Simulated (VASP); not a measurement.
Input of a VASP 6.6.1 run:

Contents of INCAR:

```
SYSTEM = Pd
PREC = Accurate
ENCUT = 500
EDIFF = 1E-6
ISMEAR = -1
SIGMA = 0.05
LREAL = .False.
LASPH = .True.
NELM = 120
ALGO = Normal
ISIF = 2
LWAVE = .False.
LCHARG = .False.
GGA = CA
NBANDS = 11
GGA_COMPAT = .False.
```

The input KPOINTS:

```
Automatic mesh
0
Gamma
  22 22 22
  0 0 0
```

POSCAR

```
Pd
1.0
    0.0000000000      1.9200997764      1.9200997764
    1.9200997764      0.0000000000      1.9200997764
    1.9200997764      1.9200997764      0.0000000000
Pd
1
Direct
    0.0000000000      0.0000000000      0.0000000000
```

Potentials or basis: VASP PAW LDA potentials, release 64 (Pd).

Launch:

```bash
$ cat potpaw_LDA.64/Pd/POTCAR > POTCAR
$ mpirun -np 1 vasp_std > vasp.out
```

(1) Predict the pressure.

(2) Predict the band gap on the k mesh.

Answers

(1) 0.3 GPa.

(2) zero (bands 5 and 6 overlap by 1.71 eV).

Timing: the LDA single point behind this took 29 s (wall time) on one MPI rank of Intel Xeon 8481C. The host was shared with other jobs.
